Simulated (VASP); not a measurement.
# NbC2 (P6/mmm) in VASP: notebook, part 2 of 2

VASP 6.6.1. The steps go on from the part before.

### Step 3. Relaxation of cell and atoms, PBE

This run uses another cell than the first one, of 9.11 Å³/atom.

Input file INCAR:

```
PREC = Accurate
ENCUT = 600
EDIFF = 1E-7
ISMEAR = 0
SIGMA = 0.1
LREAL = F
LASPH = T
NELM = 100
ALGO = Normal
ISIF = 3
LWAVE = F
LCHARG = F
GGA = PE
IBRION = 2
NSW = 80
EDIFFG = -0.01
```

Input file KPOINTS:

```
regular mesh
0
Gamma
  15 15 14
```

Input file POSCAR:

```
NbC2
1.0
    3.2063988546      0.0000000000      0.0000000000
   -1.6031994273      2.7768228628      0.0000000000
    0.0000000000      0.0000000000      3.0711904118
Nb C
1 2
Direct
    0.0000000000      0.0000000000      0.0000000000
    0.3333333333      0.6666666667      0.5000000000
    0.6666666667      0.3333333333      0.5000000000
```

Potentials or basis: VASP PAW PBE potentials, release 64 (Nb_sv, C).

The run is started by

```
cat potpaw_PBE.64/Nb_sv/POTCAR potpaw_PBE.64/C/POTCAR > POTCAR
mpirun -np 1 vasp_std > vasp.out
```

OUTCAR:

```text
PREC = Accurate
   ENCUT = 600
   EDIFF = 1E-7
   ISMEAR = 0
   LREAL = F
   LASPH = T
   NELM = 100
   ISIF = 3
   GGA = PE
   IBRION = 2
   NSW = 80
   EDIFFG = -0.01

 ion  position               nearest neighbor table
   1  0.000  0.000  0.000-   2 2.41   3 2.41   2 2.41   3 2.41   3 2.41   3 2.41   2 2.41   2 2.41
                             3 2.41   3 2.41   2 2.41   2 2.41
   2  0.333  0.667  0.500-   3 1.85   3 1.85   3 1.85   1 2.41   1 2.41   1 2.41   1 2.41   1 2.41
                             1 2.41
   3  0.667  0.333  0.500-   2 1.85   2 1.85   2 1.85   1 2.41   1 2.41   1 2.41   1 2.41   1 2.41
                             1 2.41

  LATTYP: Found a hexagonal cell.
 ALAT       =     3.2063988546
 C/A-ratio  =     0.9578316832

  Lattice vectors:

 A1 = (   3.2063988546,   0.0000000000,   0.0000000000)
 A2 = (  -1.6031994273,   2.7768228628,   0.0000000000)
 A3 = (   0.0000000000,   0.0000000000,   3.0711904118)

Analysis of symmetry for initial positions (statically):
=====================================================================
 Subroutine PRICEL returns:
 Original cell was already a primitive cell.

 Routine SETGRP: Setting up the symmetry group for a
 hexagonal supercell.

 Subroutine GETGRP returns: Found 24 space group operations
 (whereof 24 operations were pure point group operations)
 out of a pool of 24 trial point group operations.

The static configuration has the point symmetry D_6h.

Analysis of symmetry for dynamics (positions and initial velocities):
=====================================================================
 Subroutine PRICEL returns:
 Original cell was already a primitive cell.

 Routine SETGRP: Setting up the symmetry group for a
 hexagonal supercell.

 Subroutine GETGRP returns: Found 24 space group operations
 (whereof 24 operations were pure point group operations)
 out of a pool of 24 trial point group operations.

The dynamic configuration has the point symmetry D_6h.

 Subroutine INISYM returns: Found 24 space group operations
[... 144 lines left out ...]
  ---------------------------------------------------
  ext. energy  EPLUGINS =         0.00000000
  ---------------------------------------------------
  free energy    TOTEN  =       -24.89668899 eV

  energy without entropy =      -24.88945676  energy(sigma->0) =      -24.89307288

------------------------ aborting loop because EDIFF is reached ----------------------------------------

  FORCE on cell =-STRESS in cart. coord.  units (eV):
  Direction    XX          YY          ZZ          XY          YZ          ZX
  --------------------------------------------------------------------------------------
  -------------------------------------------------------------------------------------
  Total       -0.4353725     -0.4353725      0.4701349     -0.0000000      0.0000000      0.0000000
  in kB      -25.5093306    -25.5093306     27.5461315     -0.0000000      0.0000000      0.0000000
  external PRESSURE =      -7.8241766 kB  Pullay stress =       0.0000000 kB
[... 172 lines left out ...]
--------------------------------------- Ionic step        6  -------------------------------------------

 number of electron      21.0000000 magnetization

 Free energy of the ion-electron system (eV)
  ---------------------------------------------------
  ext. energy  EPLUGINS =         0.00000000
  ---------------------------------------------------
  free energy    TOTEN  =       -24.90287061 eV

  energy without entropy =      -24.89516698  energy(sigma->0) =      -24.89901879

 E-fermi :  13.4740     XC(G=0): -13.4537

 val. band max:       13.4739584494   @ k =   0.3333  -0.0000   0.2857
 cond. band min:      13.4860096293   @ k =   0.3333   0.0667   0.0000
 fundamental gap:      0.0120511799
 Fermi energy:        13.4740261964

 k-point     1 :       0.0000    0.0000    0.0000
  band No.  band energies     occupation
      1     -42.7592      2.00000
      2     -18.6944      2.00000
      3     -18.5938      2.00000
      4     -18.5938      2.00000
      5      -4.2880      2.00000
      6       6.6946      2.00000
      7       6.6946      2.00000
      8       8.9082      2.00000
      9       9.1020      2.00000
     10      10.1952      2.00000
     11      14.5734      0.00000
     12      14.5734      0.00000
     13      14.8630      0.00000
     14      14.8630      0.00000
[... 377 lines left out ...]
      1     -42.6860      2.00000
      2     -19.1588      2.00000
      3     -18.8826      2.00000
      4     -18.5865      2.00000
      5      -0.2836      2.00000
      6       0.3856      2.00000
      7       4.3990      2.00000
      8       8.1068      2.00000
      9      10.2991      2.00000
     10      10.4774      2.00000
     11      13.3553      1.90674
     12      14.1549      0.00000
     13      16.8395      0.00000
     14      17.4077      0.00000

 [... further k-points ...]

------------------------ aborting loop because EDIFF is reached ----------------------------------------

  FORCE on cell =-STRESS in cart. coord.  units (eV):
  Direction    XX          YY          ZZ          XY          YZ          ZX
  --------------------------------------------------------------------------------------
  -------------------------------------------------------------------------------------
  Total       -0.0068823     -0.0068823      0.0053353      0.0000000      0.0000000      0.0000000
  in kB       -0.4060484     -0.4060484      0.3147800      0.0000000      0.0000000      0.0000000
  external PRESSURE =      -0.1657723 kB  Pullay stress =       0.0000000 kB
[... 18 lines left out ...]
  FREE ENERGIE OF THE ION-ELECTRON SYSTEM (eV)
  ---------------------------------------------------
  free  energy   TOTEN  =       -24.9028706091 eV

  energy  without entropy=      -24.8951669800  energy(sigma->0) =      -24.89901879

 reached required accuracy - stopping structural energy minimisation
```

OSZICAR:

```text
N       E                     dE             d eps       ncg     rms          rms(c)
DAV:   1     0.196039078043E+03    0.19604E+03   -0.12538E+04  6048   0.168E+03
[... 59 lines left out ...]
DAV:   3    -0.249028660625E+02    0.83333E-04   -0.24200E-04  9904   0.115E-01    0.232E-02
DAV:   4    -0.249028593153E+02    0.67471E-05   -0.11130E-04 10190   0.105E-01    0.191E-02
DAV:   5    -0.249028636833E+02   -0.43679E-05   -0.35978E-06  8068   0.193E-02    0.118E-02
DAV:   6    -0.249028706406E+02   -0.69573E-05   -0.10362E-05 10990   0.229E-02    0.158E-03
DAV:   7    -0.249028705361E+02    0.10447E-06   -0.28103E-07  5674   0.489E-03    0.113E-03
DAV:   8    -0.249028706632E+02   -0.12708E-06   -0.29382E-08  3468   0.256E-03    0.251E-04
DAV:   9    -0.249028706091E+02    0.54136E-07   -0.82084E-09  3228   0.121E-03
   6 F= -.24902871E+02 E0= -.24899019E+02  d E =-.623014E-04
```

Wall time 11 min (1 thread of Intel Xeon 8259CL, shared host); peak memory 0.26 GiB.

Results:

| Property | Result |
| --- | --- |
| Free energy | -24.9029 eV |
| Relaxed volume | 9.05 Å³/atom |
| Relaxed cell | a = 3.178 Å, b = 3.178 Å, c = 3.104 Å, α = 90.00°, β = 90.00°, γ = 120.00° |
| Space group after relaxing (to 0.1 Å) | P6/mmm (No. 191) |
| Energy gained by relaxing | 2.1 meV/atom |
| Ionic steps | 6 |
| Pressure after relaxing | 0.0 GPa |

The path:
```csv
step,energy change (eV),largest force (eV/Å),pressure (GPa),volume (Å³)
1,0.0000,0.0000,-0.78,27.34
2,-0.0058,0.0000,0.13,27.17
3,-0.0061,0.0000,0.43,27.11
4,-0.0061,0.0000,0.40,27.11
5,-0.0061,0.0000,-0.52,27.21
6,-0.0062,0.0000,-0.02,27.16
```

Final structure:
```xyz
3
Lattice="3.1784 0.0000 0.0000 -1.5892 2.7526 0.0000 0.0000 0.0000 3.1039" Properties=species:S:1:pos:R:3 pbc="T T T"
Nb    0.0000    0.0000    0.0000
C     0.0000    1.8351    1.5520
C     1.5892    0.9175    1.5520
```

Caveat: the highest band is partly filled, so the run has too few bands.
